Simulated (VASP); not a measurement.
# LaSi7O15 (a cell with a defect) in VASP: a series of runs, part 2 of 2

VASP 6.6.1.

## (3) Single point, PBE

Contents of INCAR:

```
  PREC = Accurate
  ENCUT = 520
  EDIFF = 1E-6
  ISMEAR = -1
  SIGMA = 0.01
  LREAL = F
  LASPH = T
  NELM = 200
  ALGO = Normal
  ISIF = 2
  LWAVE = F
  LCHARG = T
  GGA = PE
  LELF = T
  LVHAR = T
  NELECT = 128.0
  NBANDS = 82
  GGA_COMPAT = F
  LMAXMIX = 6
```

Contents of KPOINTS:

```
regular mesh
0
Gamma
  1 1 1
```

Contents of POSCAR:

```
LaSi7O15
1.0
    0.0000000000      5.0813926900      7.0944098900
    5.0813926900      0.0000000000      7.0944098900
    5.0813926900      5.0813926900      0.0000000000
Si La O
7 1 15
Direct
    0.2451428563      0.2536182887      0.4538304797
    0.7671555649      0.7360629079      0.9298250713
   -0.1327150486      0.7236104247      0.2913520698
    0.5999392668      0.1537611935      0.5963502882
    0.4274638283      0.8824831785      0.2941131534
    0.9644218939      0.2906430288      0.8852570373
    0.0121293704     -0.0182878812      0.3180234248
    0.4438516600      0.5549072375      0.8004127348
    0.1539638986      0.1758171595      0.6923042925
    0.5425899108      0.7880704466      0.0846952046
    0.9392931902      0.8552597321      0.2988984599
    0.4531904638      0.2253291135      0.4453124228
    0.8787531209      0.7619798196      1.0425577471
    0.2377609195      0.8448189031      0.4082777160
    0.7415551019      0.3655495230      0.8723784199
    0.0575242003      0.1054728661      0.0873315597
    0.6321438590      0.7547387927      0.4124398455
    0.3104661993      0.1250172373      0.2875015598
    0.9290837284      0.5011477013      0.8855178115
    0.4644456219      0.3231461704      0.7420938790
    0.8087354640      0.1487695443      0.4622739608
    0.0549804166      0.4893139024      0.3740303159
    0.6991089271      0.9097332707      0.7182314438
```

Potentials or basis: VASP PAW PBE potentials, release 64 (Si, La, O).

Run with:

```
$ cat potpaw_PBE.64/Si/POTCAR potpaw_PBE.64/La/POTCAR potpaw_PBE.64/O/POTCAR > POTCAR
$ mpirun -np 1 vasp_gam > vasp.out
```

OUTCAR:

```text
PREC = Accurate
   ENCUT = 520
   EDIFF = 1E-6
   ISMEAR = -1
   LREAL = F
   LASPH = T
   NELM = 200
   ISIF = 2
   GGA = PE
   NELECT = 128.0

 ion  position               nearest neighbor table
   1  0.245  0.254  0.454-  22 1.62   9 1.63  12 1.64  18 1.65   5 3.01   6 3.04   4 3.12
   2  0.767  0.736  0.930-  23 1.62  19 1.62  10 1.65  13 1.66   5 2.94   3 3.01   4 3.13   6 3.15

   3  0.867  0.724  0.291-  22 1.61  13 1.65  11 1.66  17 1.74   2 3.01   5 3.10
   4  0.600  0.154  0.596-  20 1.62  23 1.64  21 1.65  12 1.65   7 2.93   1 3.12   2 3.13
   5  0.427  0.882  0.294-  18 1.62  10 1.62  14 1.70  17 1.73   2 2.94   1 3.01   7 3.06   3 3.10

   6  0.964  0.291  0.885-  15 1.62  16 1.64  19 1.65   9 1.65   1 3.04   7 3.13   2 3.15
   7  0.012  0.982  0.318-  16 1.62  21 1.63  11 1.66  14 1.74   4 2.93   5 3.06   6 3.13
   8  0.444  0.555  0.800-  20 2.11  15 2.12
   9  0.154  0.176  0.692-   1 1.63   6 1.65
  10  0.543  0.788  0.085-   5 1.62   2 1.65
  11  0.939  0.855  0.299-   3 1.66   7 1.66
  12  0.453  0.225  0.445-   1 1.64   4 1.65
  13  0.879  0.762  0.043-   3 1.65   2 1.66
[... 8 lines left out ...]
  22  0.055  0.489  0.374-   3 1.61   1 1.62
[... 212 lines left out ...]
  band No.  band energies     occupation
      1     -29.9405      2.00000
      2     -18.8193      2.00000
      3     -18.0513      2.00000
      4     -17.9713      2.00000
      5     -17.8492      2.00000
      6     -17.7354      2.00000
[... 68 lines left out ...]
     75       6.7221      0.00000
     76       7.1143      0.00000
 [bands above 76 left out]

------------------------ aborting loop because EDIFF is reached ----------------------------------------

  FORCE on cell =-STRESS in cart. coord.  units (eV):
  Direction    XX          YY          ZZ          XY          YZ          ZX
  --------------------------------------------------------------------------------------
  -------------------------------------------------------------------------------------
  Total       -8.7449928    -17.6942061    -16.9220688      3.5330358    -10.8174439     -0.4208654
  in kB      -38.2435543    -77.3802049    -74.0034981     15.4506526    -47.3067859     -1.8405264
  external PRESSURE =     -63.2090858 kB  Pullay stress =       0.0000000 kB

 VOLUME and BASIS-vectors are now :
 -----------------------------------------------------------------------------
  energy-cutoff  :      520.00
  volume of cell :      366.36
      direct lattice vectors                 reciprocal lattice vectors
     0.000000000  5.081392690  7.094409890    -0.098398221  0.098398221  0.070478025
     5.081392690  0.000000000  7.094409890     0.098398221 -0.098398221  0.070478025
     5.081392690  5.081392690  0.000000000     0.098398221  0.098398221 -0.070478025

 POSITION                                       TOTAL-FORCE (eV/Angst)
 -----------------------------------------------------------------------------------
      3.59483      3.55176      3.53842        -0.009661     -0.044885      0.013687
      8.46503      8.62302     10.66445        -0.050997     -0.009973      0.017393
      5.15742      5.88749     11.28646         0.008285      0.046119      0.031554
      3.81161      6.07882      5.34706        -0.036141      0.000288     -0.020212
      5.97875      3.66662      9.29330         0.011783     -0.017238     -0.034908
      5.97521      9.39894      8.90395        -0.013941      0.063004      0.028286
[... 15 lines left out ...]
      4.38699      2.17997      3.86145        -0.000549      0.011326     -0.004062
      8.27233      7.20206     11.41379         0.015362     -0.023771      0.018246
 -----------------------------------------------------------------------------------
    total drift:                               -0.001371     -0.000046     -0.000578

  FREE ENERGIE OF THE ION-ELECTRON SYSTEM (eV)
  ---------------------------------------------------
  free  energy   TOTEN  =      -183.1391971636 eV

  energy  without entropy=     -183.1391971636  energy(sigma->0) =     -183.13919716
```

stdout:

```text
POSCAR found type information on POSCAR SiLaO
 POSCAR found :  3 types and      23 ions
 scaLAPACK will be used
 -----------------------------------------------------------------------------
|                                                                             |
|                                                                             |
|     You have a (more or less) 'large supercell' and for larger cells it     |
|     might be more efficient to use real-space projection operators.         |
|     Therefore, try LREAL= Auto in the INCAR file.                           |
|     Mind: For very accurate calculation, you might also keep the            |
|     reciprocal projection scheme (i.e. LREAL=.FALSE.).                      |
|                                                                             |
 -----------------------------------------------------------------------------

 LDA part: xc-table for (Slater+PW92), standard interpolation
 POSCAR, INCAR and KPOINTS ok, starting setup
 FFT: planning ... GRIDC
 FFT: planning ... GRID_SOFT
 FFT: planning ... GRID
 WAVECAR not read
 entering main loop
 the old and the new charge density differ
 old charge density:   129.00000 new  128.00000
    0.380E+01
```

Run time: 86 s. Hardware: 1 thread of Intel Xeon Platinum 8488C (Sapphire Rapids), shared host; peak memory 0.56 GiB.

Results:

| Item | Value |
| --- | --- |
| Free energy | -183.1392 eV |
| Largest force | 0.102 eV/Å |

Forces in eV/Å, atoms in the order of the input:
```
Si  -0.010 -0.045  0.014
Si  -0.051 -0.010  0.017
Si   0.008  0.046  0.032
Si  -0.036  0.000 -0.020
Si   0.012 -0.017 -0.035
Si  -0.014  0.063  0.028
Si  -0.043  0.023 -0.005
La  -0.029  0.034 -0.013
O    0.007  0.001 -0.005
O   -0.013 -0.001 -0.001
O    0.016  0.003  0.004
O    0.001  0.010  0.003
O   -0.007 -0.015  0.000
O    0.008  0.000 -0.013
O    0.023 -0.088 -0.045
O    0.001 -0.013  0.006
O    0.005  0.007 -0.004
O    0.008  0.009  0.004
O   -0.016 -0.001 -0.023
O    0.088  0.006  0.044
O    0.026  0.000 -0.002
O   -0.001  0.011 -0.004
O    0.015 -0.024  0.018
```

Caveat: the k points lie up to 0.98 Å⁻¹ apart; the cell carries a net charge on a neutralising background, which shifts energy and pressure; the cell is charged against a uniform background, so pressure and absolute levels hang on convention.

## (4) Single point, PBE, collinear spin

Contents of INCAR:

```
ALGO = Normal ; EDIFF = 1E-6
ENCUT = 520 ; GGA = PE
GGA_COMPAT = F ; ISIF = 2
ISMEAR = -1 ; ISPIN = 2
LASPH = T ; LCHARG = F
LMAXMIX = 6 ; LORBIT = 11
LREAL = F ; LWAVE = F
MAGMOM = 0 0 0 0.07 0 0 0 0.03 0 0 0 0.07 0 0 0 0 0 0 0 0 0.05 0 0.07 ; NBANDS = 86
NELM = 200 ; NUPDOWN = 1.0
PREC = Accurate ; SIGMA = 0.01
```

Contents of KPOINTS:

```
k-points
0
Gamma
  1 1 1
```

Contents of POSCAR:

```
LaSi7O15
1.0
    0.0000000000      5.0813926900      7.0944098900
    5.0813926900      0.0000000000      7.0944098900
    5.0813926900      5.0813926900      0.0000000000
Si La O
7 1 15
Direct
    0.2390545322      0.2589614615      0.4472797864
    0.7395301105      0.7474020948      0.9579055694
    0.0242436379      0.7014876689      0.1582297731
    0.5996978696      0.1298556566      0.5878047934
    0.4064391114      0.8546555679      0.3425111307
    0.9665718589      0.3000425408      0.9026126649
    0.0073250158     -0.0054663680      0.3149123376
    0.5130711131      0.4714243987      0.7639798200
    0.1464718205      0.2149450462      0.6949185305
    0.5225178321      0.7902222851      0.1128857859
    0.9434368584      0.8719513547      0.2821604433
    0.4555368102      0.2254339760      0.4271655271
    0.8288761229      0.8061426263      1.0559658219
    0.2071675436      0.8387693728      0.4283051661
    0.7627290604      0.3298226983      0.9130051253
    0.0698113282      0.1248454219      0.1039191374
    0.5578181729      0.6934558488      0.5045682604
    0.3080156469      0.0971856525      0.3229747295
    0.9181544779      0.5134621342      0.9127687130
    0.2269122346      0.6519121434      0.9802885257
    0.7930402225      0.1522298796      0.4714491428
    0.0690258746      0.4916891277      0.3377590972
    0.6780585418      0.9005281596      0.7306878696
```

Run with:

```
$ cat potpaw_PBE.64/Si/POTCAR potpaw_PBE.64/La/POTCAR potpaw_PBE.64/O/POTCAR > POTCAR
$ mpirun -np 1 vasp_gam > vasp.out
```

Run time: 2.7 min. Hardware: 1 thread of Intel Xeon Platinum 8488C (Sapphire Rapids), shared host; peak memory 0.77 GiB.

Results (log left out):

```yaml
Free_energy: -179.2429 eV
Pressure: 2.0 GPa
Largest_force: 0.109 eV/Å
Net_moment: 1.00 μB per cell
Site_moments: Si +0.00, +0.19, +0.01 (each value once); La +0.06; O +0.00, +0.06, +0.04, +0.07 (each value once) μB
Valence_electrons_inside_the_program's_atomic_spheres: Si 1.62, 1.63, 1.64 (each value once); La 8.73; O 5.23, 5.22, 5.24, 5.20, 5.15, 5.14, 5.18, 5.21 (each value once)
```

Forces in eV/Å, atoms in the order of the input:
```
Si  -0.012 -0.003  0.010
Si  -0.034 -0.037  0.018
Si   0.073 -0.014 -0.050
Si   0.035 -0.008  0.005
Si  -0.002 -0.063  0.000
Si  -0.028  0.053  0.061
Si   0.023  0.003 -0.009
La   0.025  0.020  0.023
O    0.020 -0.007  0.000
O    0.011  0.003 -0.009
O   -0.014  0.000 -0.005
O    0.002 -0.028 -0.017
O   -0.004  0.008 -0.001
O    0.000  0.023  0.002
O    0.005 -0.083 -0.062
O    0.002 -0.012  0.003
O    0.001  0.095 -0.034
O   -0.009  0.009 -0.012
O   -0.010  0.000 -0.015
O   -0.094  0.014  0.054
O   -0.002  0.006  0.023
O   -0.001 -0.011  0.020
O    0.011  0.031 -0.007
```

Stress tensor (GPa, compression positive):
```
 0.97 -0.09 -0.19
-0.09  1.98  0.20
-0.19  0.20  3.19
```

Caveat: the k points lie up to 0.98 Å⁻¹ apart; the total moment is fixed, so each spin has its own Fermi level.

## (5) Single point, PBE, collinear spin

Contents of INCAR:

```
SYSTEM = LaSi7O15
PREC = Accurate
ENCUT = 520
EDIFF = 1E-6
ISMEAR = -1
SIGMA = 0.01
LREAL = .False.
LASPH = .True.
NELM = 200
ALGO = Normal
ISIF = 2
LWAVE = .False.
LCHARG = .False.
ISPIN = 2
MAGMOM = 0 0 0.07 0 0 0 0 0.03 0 0 0.06 0 0.06 0 0 0 0.01 0 0 0 0 0.07 0
LORBIT = 11
NUPDOWN = 1.0
LMAXMIX = 6
GGA = PE
NBANDS = 86
GGA_COMPAT = .False.
```

Contents of KPOINTS:

```
Automatic mesh
0
Gamma
  1 1 1
  0 0 0
```

Contents of POSCAR:

```
LaSi7O15
1.0
    0.0000000000      5.0813926900      7.0944098900
    5.0813926900      0.0000000000      7.0944098900
    5.0813926900      5.0813926900      0.0000000000
Si La O
7 1 15
Direct
    0.2523213349      0.2438008691      0.4497468477
    0.7395915397      0.7487082394      0.9435470742
    0.0181141004      0.6951143370      0.1710755046
    0.5838166840      0.1574101402      0.6024196472
    0.4087697437      0.8508567914      0.3395157220
    0.9621110252      0.2989660212      0.8932382437
   -0.0006751784      0.0050469621      0.3137640977
    0.4595944372      0.5330452047      0.8142975470
    0.1447784245      0.1985279320      0.6916814799
    0.5317547146      0.7772641178      0.1132651602
    0.9514786515      0.8715052242      0.2700664548
    0.4563438288      0.2229472977      0.4348805976
    0.8467177394      0.7881602885      1.0452260945
    0.2027305030      0.8467756947      0.4228674680
    0.7569852082      0.3275590406      0.9083678313
    0.0637380270      0.1308047335      0.0978632139
    0.5485301730      0.6956165222      0.5128029576
    0.3213463243      0.0911334717      0.3131750513
    0.9097960134      0.5192853046      0.8868987476
    0.4423634818      0.3201035948      0.7525100851
    0.7894786468      0.1568728952      0.4653923827
    0.0779322253      0.4809061183      0.3402922435
    0.6717034239      0.9171527954      0.7296650351
```

Run with:

```
$ cat potpaw_PBE.64/Si/POTCAR potpaw_PBE.64/La/POTCAR potpaw_PBE.64/O/POTCAR > POTCAR
$ mpirun -np 1 vasp_gam > vasp.out
```

It took 2.9 min on 1 thread of Intel Xeon Platinum 8488C (Sapphire Rapids), shared host; peak memory 0.78 GiB.

It converged, with:

```
Free energy                                           : -179.3717 eV
Pressure                                              : 1.6 GPa
Largest force                                         : 0.102 eV/Å
Net moment                                            : 1.00 μB per cell
Site moments                                          : Si +0.00, +0.18, -0.00 (each value once); La +0.06; O +0.00, +0.06, +0.05, +0.01, -0.00, +0.07 (each value once) μB
Valence electrons inside the program's atomic spheres : Si 1.62, 1.61, 1.63, 1.64 (each value once); La 8.72; O 5.23, 5.21, 5.22, 5.15, 5.24, 5.13, 5.14 (each value once)
```

Forces on the atoms (eV/Å):
```
Si  -0.001 -0.053  0.009
Si  -0.011 -0.003  0.037
Si   0.005 -0.022  0.011
Si  -0.039 -0.008 -0.010
Si  -0.018 -0.051  0.012
Si  -0.024  0.033  0.060
Si   0.000 -0.001 -0.035
La  -0.032  0.010 -0.002
O    0.015  0.003 -0.005
O    0.011  0.005 -0.013
O    0.014  0.023  0.032
O    0.004  0.009  0.001
O   -0.023 -0.016 -0.028
O   -0.003  0.014 -0.002
O    0.016 -0.066 -0.058
O   -0.002 -0.007  0.002
O    0.016  0.096 -0.032
O   -0.008  0.005 -0.008
O   -0.014  0.007 -0.020
O    0.090  0.007  0.032
O    0.011 -0.002  0.003
O   -0.015  0.027 -0.002
O    0.010 -0.012  0.016
```

Stress tensor (GPa, compression positive):
```
 0.67 -0.08 -0.06
-0.08  1.88  0.03
-0.06  0.03  2.16
```

Caveat: the k points lie up to 0.98 Å⁻¹ apart; the total moment is fixed, so each spin has its own Fermi level.
